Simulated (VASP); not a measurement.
# YC2 in VASP: a series of runs, part 2 of 2

VASP 6.6.1. Earlier steps stand in the parts before.

## (3) Single point, PBE

This run uses another cell than the first one, of 15.46 Å³/atom.

The input, INCAR:

```
SYSTEM = YC2
  PREC = Accurate
  ENCUT = 520
  EDIFF = 1E-6
  ISMEAR = -1
  SIGMA = 0.1
  LREAL = .False.
  LASPH = .True.
  NELM = 120
  ALGO = Normal
  ISIF = 2
  LWAVE = .False.
  LCHARG = .False.
  GGA = PE
  NBANDS = 28
  GGA_COMPAT = .False.
```

The input, KPOINTS:

```
regular mesh
0
Gamma
  3 4 3
  0 0 0
```

The input, POSCAR:

```
YC2
1.0
    4.5900980000      1.2428600000     -0.8701390000
    0.0701670000      4.2013230000     -0.1303110000
   -0.2776930000      0.0355050000      4.8807790000
Y C
2 4
Direct
    0.6443045133      0.5043364709      0.4191882228
    0.1906235788      0.8814160439      0.9023822255
    0.7021607391     -0.1687787439      0.0109145930
    0.1936874231      0.3894502194      0.1761578691
    0.7254084041      0.0620485051      0.8475453910
    0.1415779029      0.0589837729      0.4088045554
```

Potentials or basis: VASP PAW PBE potentials, release 64 (Y_sv, C).

Launch:

```console
> cat potpaw_PBE.64/Y_sv/POTCAR potpaw_PBE.64/C/POTCAR > POTCAR
> mpirun -np 1 vasp_std > vasp.out
```

OUTCAR:

```text
SYSTEM = YC2
   PREC = Accurate
   ENCUT = 520
   EDIFF = 1E-6
   ISMEAR = -1
   LREAL = .False.
   LASPH = .True.
   NELM = 120
   ISIF = 2
   GGA = PE

 ion  position               nearest neighbor table
   1  0.644  0.504  0.419-   4 2.40   3 2.56   6 2.61   5 2.72   6 2.85   2 3.07   4 3.07   5 3.15
                             3 3.16   2 3.60   2 3.63   2 3.78   2 4.28
   2  0.191  0.881  0.902-   5 2.12   3 2.36   6 2.48   4 2.49   4 2.49   3 2.60   6 2.61   5 2.96
                             1 3.07   1 3.60   1 3.63   1 3.78   1 4.28
   3  0.702  0.831  0.011-   5 1.32   2 2.36   1 2.56   2 2.60   1 3.16
   4  0.194  0.389  0.176-   6 1.92   1 2.40   2 2.49   2 2.49   1 3.07
   5  0.725  0.062  0.848-   3 1.32   2 2.12   1 2.72   2 2.96   1 3.15
   6  0.142  0.059  0.409-   4 1.92   2 2.48   2 2.61   1 2.61   1 2.85

  LATTYP: Found a triclinic cell.
 ALAT       =     4.2039290331
 B/A-ratio  =     1.5149471319
 C/A-ratio  =     1.1499575485
 COS(alpha) =     0.0058350122
 COS(beta)  =     0.2783573590
 COS(gamma) =     0.6411773372

  Lattice vectors:

 A1 = (   0.0701670000,   4.2013230000,  -0.1303110000)
[... 181 lines left out ...]
 cond. band min:       3.7279774215   @ k =  -0.3333   0.2500   0.0000
 fundamental gap:      0.1186383883
 Fermi energy:         3.7270949536

 k-point     1 :       0.0000    0.0000    0.0000
  band No.  band energies     occupation
      1     -39.0516      2.00000
      2     -37.9322      2.00000
      3     -19.2405      2.00000
      4     -19.0460      2.00000
      5     -18.9837      2.00000
      6     -18.3186      2.00000
[... 578 lines left out ...]
     27       7.9289      0.00000
     28       8.2508      0.00000

------------------------ aborting loop because EDIFF is reached ----------------------------------------

  FORCE on cell =-STRESS in cart. coord.  units (eV):
  Direction    XX          YY          ZZ          XY          YZ          ZX
  --------------------------------------------------------------------------------------
  -------------------------------------------------------------------------------------
  Total        8.8732620    -11.3282350     -5.3198298     -2.3358412      6.5493494      5.4595246
  in kB      153.2837748   -195.6929283    -91.8989646    -40.3511768    113.1386632     94.3121636
  external PRESSURE =     -44.7693727 kB  Pullay stress =       0.0000000 kB

 VOLUME and BASIS-vectors are now :
 -----------------------------------------------------------------------------
  energy-cutoff  :      520.00
  volume of cell :       92.75
      direct lattice vectors                 reciprocal lattice vectors
     4.590098000  1.242860000 -0.870139000     0.221144170 -0.003302368  0.012606069
     0.070167000  4.201323000 -0.130311000    -0.065738512  0.238948249 -0.005478425
    -0.277693000  0.035505000  4.880779000     0.037670158  0.005790892  0.206986453

 POSITION                                       TOTAL-FORCE (eV/Angst)
 -----------------------------------------------------------------------------------
      2.87640      2.93454      1.41961         1.304756     -0.752759      0.816497
      0.68624      3.97207      4.12360         1.407809      0.171133     -0.837842
      3.27828      4.36530     -0.66602         1.053229      0.904487     -0.532902
      0.86745      1.88319      0.64050        -1.144132     -2.845849      2.643427
      3.09869      1.19236      3.49739        -4.224003     -1.097146      0.131887
      0.54047      0.43829      1.86441         1.602341      3.620134     -2.221066
 -----------------------------------------------------------------------------------
    total drift:                               -0.000066      0.000429     -0.000179

  FREE ENERGIE OF THE ION-ELECTRON SYSTEM (eV)
  ---------------------------------------------------
  free  energy   TOTEN  =       -44.5441946120 eV

  energy  without entropy=      -44.4588363046  energy(sigma->0) =      -44.50151546
```

stdout:

```text
POSCAR found type information on POSCAR Y C
 POSCAR found :  2 types and       6 ions
 scaLAPACK will be used
 LDA part: xc-table for (Slater+PW92), standard interpolation
 POSCAR, INCAR and KPOINTS ok, starting setup
 FFT: planning ... GRIDC
 FFT: planning ... GRID_SOFT
 FFT: planning ... GRID
 WAVECAR not read
 entering main loop
```

It took 41 s on 1 thread of Intel Xeon 8481C, shared host; peak memory 0.22 GiB.

What came out:

| Quantity | Value |
| --- | --- |
| Free energy | -44.5442 eV |
| Pressure | -4.5 GPa |
| Largest force | 4.539 eV/Å |
| Band gap on the k mesh | zero (bands 19 and 20 overlap by 0.99 eV) |

Forces in eV/Å, atoms in the order of the input:
```
Y    1.305 -0.753  0.816
Y    1.408  0.171 -0.838
C    1.053  0.904 -0.533
C   -1.144 -2.846  2.643
C   -4.224 -1.097  0.132
C    1.602  3.620 -2.221
```

Stress tensor (GPa, compression positive):
```
 15.33  -4.04   9.43
 -4.04 -19.57  11.31
  9.43  11.31  -9.19
```

Caveat: the k points lie up to 0.46 Å⁻¹ apart, too coarse for converged energies and pressures of a metal.

## (4) Single point, PBE

This run uses another cell than the first one, of 14.60 Å³/atom.

The input, INCAR:

```
PREC     = Accurate       # precision mode
ENCUT    = 520            # plane-wave cutoff, eV
EDIFF    = 1E-6           # SCF threshold, eV
ISMEAR   = -1             # smearing method
SIGMA    = 0.1            # smearing width, eV
LREAL    = F              # projectors in reciprocal space
LASPH    = T              # aspherical terms in the spheres
NELM     = 120            # most SCF steps
ALGO     = Normal         # electronic algorithm
ISIF     = 2              # what is computed and relaxed
LWAVE    = F              # write WAVECAR
LCHARG   = T              # write CHGCAR
GGA      = PE             # functional
LELF     = T              # ELF
LVHAR    = T            
NBANDS   = 28             # bands
GGA_COMPAT= F
```

The input, KPOINTS:

```
Automatic mesh
0
Gamma
  3 4 3
```

The input, POSCAR:

```
YC2
1.0
    4.5038310000      1.2195020000     -0.8537860000
    0.0688480000      4.1223620000     -0.1278620000
   -0.2724740000      0.0348370000      4.7890490000
Y C
2 4
Direct
    0.6773820572      0.4852924971      0.4476527148
    0.1949108983      0.8201913809      0.8564166929
    0.6802272062     -0.0198094775     -0.0214312725
    0.0895370658      0.6122796426      0.2891763674
    0.5437213336      0.0055866761      0.7050677465
    0.4082779584      0.0551935255      0.3928444164
```

Launch:

```console
> cat potpaw_PBE.64/Y_sv/POTCAR potpaw_PBE.64/C/POTCAR > POTCAR
> mpirun -np 1 vasp_std > vasp.out
```

It took 38 s on 1 thread of Intel Xeon 8481C, shared host; peak memory 0.22 GiB.

It converged, with:

```yaml
Free_energy: -43.7481 eV
Pressure: 0.6 GPa
Largest_force: 4.846 eV/Å
Band_gap_on_the_k_mesh: zero (bands 19 and 20 overlap by 0.40 eV)
```

Forces on the atoms (eV/Å):
```
Y    0.429 -1.078 -1.988
Y   -1.553 -0.129  2.030
C    0.923  0.375  0.859
C    0.796 -1.395  0.105
C   -0.037  1.554 -4.590
C   -0.557  0.673  3.584
```

Stress tensor (GPa, compression positive):
```
 6.78  2.93 -1.98
 2.93  3.06 -2.64
-1.98 -2.64 -8.09
```

Levels at points of the mesh, in eV from the Fermi level:
| k point | band 15 | band 16 | band 17 | band 18 | band 19 | band 20 | band 21 | band 22 | band 23 | band 24 |
| --- | --- | --- | --- | --- | --- | --- | --- | --- | --- | --- |
| (0.00, 0.00, 0.00) | -3.42 | -2.81 | -2.04 | -1.18 | -0.75 | 0.17 | 0.53 | 1.16 | 1.93 | 2.41 |
| (0.00, 0.50, 0.00) | -3.60 | -3.10 | -1.92 | -1.46 | 0.07 | 0.79 | 1.18 | 1.48 | 2.72 | 3.49 |

Caveat: the k points lie up to 0.47 Å⁻¹ apart.

## (5) The runs side by side

```csv
cell,gap on the mesh (eV),pressure (GPa),largest force (eV/Å)
"a = 4.768, b = 4.146, c = 4.822 Å, angles 91.4, 103.4, 73.8°, 6 atoms, atomic positions A",none,-11.7,5.27
"a = 4.834, b = 4.204, c = 4.889 Å, angles 91.4, 103.4, 73.8°, 6 atoms, atomic positions B",none,-4.5,4.54
"a = 4.743, b = 4.125, c = 4.797 Å, angles 91.4, 103.4, 73.8°, 6 atoms, atomic positions C",none,0.6,4.85
```

Alike in all rows: task single point; level PBE; potentials or basis VASP PAW PBE potentials, release 64 (Y_sv, C); no spin polarisation; k mesh 3 × 4 × 3; cutoff (eV) 520; smearing fermi-dirac 0.1 eV.

Caveats: all runs use coarse meshes.

Total energies depend on the potentials used, so only differences within one code and one set of settings carry meaning.

The gap in the log of VASP goes by the Fermi energy; the results here count the filled bands.